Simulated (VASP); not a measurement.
# AcS3H3 in VASP: single point with PBE

Aim: the single point of AcS3H3 with PBE.

Everything below comes from runs of VASP 6.6.1. Logs are shortened: lines on timing, memory, paths and dates and some standing lists are left out, and cuts for length are marked.

### 1 The cell of the first run

The cell holds a molecule in a box, 7 atoms: a = 13.740 Å, b = 14.190 Å, c = 10.470 Å, α = 90.00°, β = 90.00°, γ = 90.00°.

### 2 Single point, PBE

INCAR

```
SYSTEM = AcH3S3
PREC     = Accurate       ! precision mode
ENCUT    = 400            ! plane-wave cutoff, eV
EDIFF    = 1E-6           ! SCF threshold, eV
ISMEAR   = 0              ! smearing method
SIGMA    = 0.01           ! smearing width, eV
LREAL    = .False.        ! projectors in reciprocal space
LASPH    = .True.         ! aspherical terms in the spheres
NELM     = 200            ! most SCF steps
ALGO     = Normal         ! electronic algorithm
ISIF     = 2              ! what is computed and relaxed
LWAVE    = .False.        ! write WAVECAR
LCHARG   = .False.        ! write CHGCAR
GGA      = PE             ! functional
NBANDS   = 25             ! bands
GGA_COMPAT= .False.      
LMAXMIX  = 6              ! l up to which the mixer works
NELMDL   = -8
```

KPOINTS

```
regular mesh
0
Gamma
  1 1 1
  0 0 0
```

POSCAR

```
AcH3S3
1.0
   13.7400000000      0.0000000000      0.0000000000
    0.0000000000     14.1900000000      0.0000000000
    0.0000000000      0.0000000000     10.4700000000
Ac S H
1 3 3
Direct
    0.4783748200      0.4898654000      0.4297994300
    0.6673922900      0.5183417900      0.5190668600
    0.3583973800      0.6341303700      0.5190668600
    0.4093347900      0.3171247400      0.5190668600
    0.6726535700      0.4297970400      0.5701461300
    0.4349592400      0.6828146600      0.5701461300
    0.3275109200      0.3569845000      0.5701461300
```

Potentials or basis: VASP PAW PBE potentials, release 64 (Ac, S, H).

Started as:

```
$ cat potpaw_PBE.64/Ac/POTCAR potpaw_PBE.64/S/POTCAR potpaw_PBE.64/H/POTCAR > POTCAR
$ mpirun -np 1 vasp_gam > vasp.out
```

OUTCAR:

```text
SYSTEM = AcH3S3
   PREC = Accurate
   ENCUT = 400
   EDIFF = 1E-6
   ISMEAR = 0
   LREAL = .False.
   LASPH = .True.
   NELM = 200
   ISIF = 2
   GGA = PE
   NELMDL = -8

 ion  position               nearest neighbor table
   1  0.478  0.490  0.430-   4 2.79   2 2.79   3 2.79
   2  0.667  0.518  0.519-   5 1.37   1 2.79
   3  0.358  0.634  0.519-   6 1.37   1 2.79
   4  0.409  0.317  0.519-   7 1.37   1 2.79
   5  0.673  0.430  0.570-   2 1.37
   6  0.435  0.683  0.570-   3 1.37
   7  0.328  0.357  0.570-   4 1.37

  LATTYP: Found a simple orthorhombic cell.
 ALAT       =    10.4700000000
 B/A-ratio  =     1.3123209169
 C/A-ratio  =     1.3553008596

  Lattice vectors:

 A1 = (   0.0000000000,   0.0000000000,  10.4700000000)
 A2 = (  13.7400000000,   0.0000000000,   0.0000000000)
 A3 = (   0.0000000000,  14.1900000000,   0.0000000000)

Analysis of symmetry for initial positions (statically):
=====================================================================
 Subroutine PRICEL returns:
 Original cell was already a primitive cell.

 Routine SETGRP: Setting up the symmetry group for a
 simple orthorhombic supercell.

 Subroutine GETGRP returns: Found  1 space group operations
 (whereof  1 operations were pure point group operations)
 out of a pool of  8 trial point group operations.

The static configuration has the point symmetry C_1 .

Analysis of symmetry for dynamics (positions and initial velocities):
=====================================================================
 Subroutine PRICEL returns:
 Original cell was already a primitive cell.

 Routine SETGRP: Setting up the symmetry group for a
 simple orthorhombic supercell.

 Subroutine GETGRP returns: Found  1 space group operations
 (whereof  1 operations were pure point group operations)
 out of a pool of  8 trial point group operations.

The dynamic configuration has the point symmetry C_1 .

 Subroutine INISYM returns: Found  1 space group operations
 (whereof  1 operations are pure point group operations),
 and found     1 'primitive' translations

----------------------------------------------------------------------------------------

                                     Primitive cell

  volume of cell :    2041.3422

  direct lattice vectors                    reciprocal lattice vectors
    13.740000000  0.000000000  0.000000000     0.072780204  0.000000000  0.000000000
     0.000000000 14.190000000  0.000000000     0.000000000  0.070472163  0.000000000
     0.000000000  0.000000000 10.470000000     0.000000000  0.000000000  0.095510984

  length of vectors
    13.740000000 14.190000000 10.470000000     0.072780204  0.070472163  0.095510984

  position of ions in fractional coordinates (direct lattice)
     0.478374820  0.489865400  0.429799430
     0.667392290  0.518341790  0.519066860
     0.358397380  0.634130370  0.519066860
     0.409334790  0.317124740  0.519066860
     0.672653570  0.429797040  0.570146130
     0.434959240  0.682814660  0.570146130
     0.327510920  0.356984500  0.570146130

  ion indices of the primitive-cell ions
   primitive index   ion index
                 1           1
                 2           2
                 3           3
                 4           4
                 5           5
                 6           6
                 7           7

----------------------------------------------------------------------------------------

 KPOINTS: regular mesh

Automatic generation of k-mesh.
 Grid dimensions read from file:
 generate k-points for:    1    1    1

 Generating k-lattice:

  Cartesian coordinates                     Fractional coordinates (reciprocal lattice)
     0.072780204  0.000000000  0.000000000     1.000000000  0.000000000  0.000000000
     0.000000000  0.070472163  0.000000000     0.000000000  1.000000000  0.000000000
     0.000000000  0.000000000  0.095510984     0.000000000  0.000000000  1.000000000

  Length of vectors
     0.072780204  0.070472163  0.095510984

  Shift w.r.t. Gamma in fractional coordinates (k-lattice)
     0.000000000  0.000000000  0.000000000

 Subroutine IBZKPT returns following result:
 ===========================================

 Found      1 irreducible k-points:

 Following reciprocal coordinates:
            Coordinates               Weight
  0.000000  0.000000  0.000000      1.000000
   k-points           NKPTS =      1   k-points in BZ     NKDIM =      1   number of bands    NBANDS=     25
   number of dos      NEDOS =    301   number of ions     NIONS =      7
   total plane-waves  NPLWV = 604800
   dimension x,y,z NGX =    90 NGY =   96 NGZ =   70
   dimension x,y,z NGXF=   180 NGYF=  192 NGZF=  140
   ions per type =               1   3   3
   NGX,Y,Z   is equivalent  to a cutoff of  10.89, 11.25, 11.11 a.u.
   NGXF,Y,Z  is equivalent  to a cutoff of  21.78, 22.49, 22.23 a.u.
 SYSTEM =  AcH3S3
   PREC   = accura    normal or accurate (medium, high low for compatibility)
   ISTART =      0    job   : 0-new  1-cont  2-samecut
   ICHARG =      2    charge: 1-file 2-atom 10-const
   ISPIN  =      1    spin polarized calculation?
   LNONCOLLINEAR =      F non collinear calculations
   LSORBIT =      F    spin-orbit coupling
   LASPH  =      T    aspherical Exc in radial PAW
   ENCUT  =  400.0 eV  29.40 Ry    5.42 a.u.  22.41 23.14 17.07*2*pi/ulx,y,z
   NELM   =    200;   NELMIN=  2; NELMDL= -8     # of ELM steps
   EDIFF  = 0.1E-05   stopping-criterion for ELM
   LREAL  =      F    real-space projection
   EDIFFG = 0.1E-04   stopping-criterion for IOM
   NSW    =      0    number of steps for IOM
   IBRION =     -1    ionic relax: 0-MD 1-quasi-New 2-CG
   NFREE  =      0    steps in history (QN), initial steepest desc. (CG)
   ISIF   =      2    stress and relaxation
   ISYM   =      2    0-nonsym 1-usesym 2-fastsym
   POTIM  = 0.5000    time-step for ionic-motion
   TEBEG  =    0.0;   TEEND  =   0.0 temperature during run
   PSTRESS=    0.0 pullay stress
   NELECT =      32.0000    total number of electrons
   NUPDOWN=      -1.0000    fix difference up-down
   EMIN   =  10.00;   EMAX   =-10.00  energy-range for DOS
   EFERMI =   0.00;   METHOD = LEGACY
   ISMEAR =     0;   SIGMA  =   0.01  broadening in eV -4-tet -1-fermi 0-gaus
   EFERMI_NEDOS =   21; number of points for ismear=-14 and -15
   IALGO  =     38    algorithm
   IMIX   =      4    mixing-type and parameters
     AMIX     =   0.40;   BMIX     =  1.00
     AMIX_MAG =   1.60;   BMIX_MAG =  1.00
  volume/ion in A,a.u.               =     291.62      1967.95
  Fermi-wavevector in a.u.,A,eV,Ry     =   0.409719  0.774257  2.284007  0.167870
  Thomas-Fermi vector in A             =   1.364888
   LORBIT       =      0    0 simple, 1 ext, 2 COOP (PROOUT), +10 PAW based schemes
   GGA     = PE    functional components
   LHFCALC =     F    Hartree Fock is set to
   AEXX    =    0.0000 exact exchange contribution
   IVDW    =     0    specifies the selected vdW correction
   LEPSILON=     F    determine dielectric tensor
   LRPA    =     F    only Hartree local field effects (RPA)
 non-spin polarized calculation
 Gauss-broadening in eV      SIGMA  =   0.01
  energy-cutoff  :      400.00
  volume of cell :     2041.34
 maximum number of plane-waves:     18535
 NGX is ok and might be reduce to    90
   NGX = 45   NGY = 47   NGZ = 35

 number of electron      31.9999996 magnetization

 Free energy of the ion-electron system (eV)
  ---------------------------------------------------
  ext. energy  EPLUGINS =         0.00000000
  ---------------------------------------------------
  free energy    TOTEN  =       -29.74842888 eV

  energy without entropy =      -29.74842888  energy(sigma->0) =      -29.74842888

 E-fermi :  -5.4903     XC(G=0):  -1.1574

 val. band max:       -5.5450569410   @ k =   0.0000   0.0000   0.0000
 cond. band min:      -2.3315479520   @ k =   0.0000   0.0000   0.0000
 fundamental gap:      3.2135089890
 Fermi energy:        -5.4903416422

 k-point     1 :       0.0000    0.0000    0.0000
  band No.  band energies     occupation
      1     -39.6545      2.00000
      2     -19.6860      2.00000
      3     -19.6841      2.00000
      4     -19.6198      2.00000
      5     -16.4720      2.00000
      6     -16.1948      2.00000
      7     -16.1861      2.00000
      8      -8.9605      2.00000
      9      -8.9510      2.00000
     10      -8.8897      2.00000
     11      -6.2670      2.00000
     12      -5.8860      2.00000
     13      -5.8779      2.00000
     14      -5.5592      2.00000
     15      -5.5557      2.00000
     16      -5.5451      2.00000
     17      -2.3315      0.00000
     18      -1.3159      0.00000
     19      -1.3136      0.00000
     20      -1.0886      0.00000
     21      -0.8482      0.00000
     22      -0.8443      0.00000
     23       0.1307      0.00000
     24       0.1395      0.00000
     25       0.1871      0.00000

------------------------ aborting loop because EDIFF is reached ----------------------------------------

  FORCE on cell =-STRESS in cart. coord.  units (eV):
  Direction    XX          YY          ZZ          XY          YZ          ZX
  --------------------------------------------------------------------------------------
  -------------------------------------------------------------------------------------
  Total       -1.0018698     -1.0095350     -0.5406074      0.0170780     -0.0034749      0.0071158
  in kB       -0.7863322     -0.7923483     -0.4243037      0.0134039     -0.0027274      0.0055850
  external PRESSURE =      -0.6676614 kB  Pullay stress =       0.0000000 kB

 VOLUME and BASIS-vectors are now :
 -----------------------------------------------------------------------------
  energy-cutoff  :      400.00
  volume of cell :     2041.34
      direct lattice vectors                 reciprocal lattice vectors
    13.740000000  0.000000000  0.000000000     0.072780204  0.000000000  0.000000000
     0.000000000 14.190000000  0.000000000     0.000000000  0.070472163  0.000000000
     0.000000000  0.000000000 10.470000000     0.000000000  0.000000000  0.095510984

 POSITION                                       TOTAL-FORCE (eV/Angst)
 -----------------------------------------------------------------------------------
      6.57287      6.95119      4.50000        -0.011729      0.007911      0.061115
      9.16997      7.35527      5.43463        -0.031763     -0.276646      0.126812
      4.92438      8.99831      5.43463         0.262312      0.099140      0.124437
      5.62426      4.50000      5.43463        -0.218470      0.169107      0.126205
      9.24226      6.09882      5.96943        -0.040730      0.275368     -0.146189
      5.97634      9.68914      5.96943        -0.217969     -0.171602     -0.146260
      4.50000      5.06561      5.96943         0.258350     -0.103278     -0.146121
 -----------------------------------------------------------------------------------
    total drift:                                0.000220     -0.000111     -0.000040

  FREE ENERGIE OF THE ION-ELECTRON SYSTEM (eV)
  ---------------------------------------------------
  free  energy   TOTEN  =       -29.7484288797 eV

  energy  without entropy=      -29.7484288797  energy(sigma->0) =      -29.74842888
```

Run time: 6.1 min. Hardware: 1 thread of Intel Xeon 8259CL, shared host; peak memory 1 GiB.

Results:

```
Free energy                     : -29.7484 eV
Largest force                   : 0.314 eV/Å
Gap between the frontier levels : 3.21 eV
```

Forces on the atoms (eV/Å):
```
Ac  -0.012  0.008  0.061
S   -0.032 -0.277  0.127
S    0.262  0.099  0.124
S   -0.218  0.169  0.126
H   -0.041  0.275 -0.146
H   -0.218 -0.172 -0.146
H    0.258 -0.103 -0.146
```

Caveat: spin-orbit coupling is left out, which moves the levels of the heavy elements.
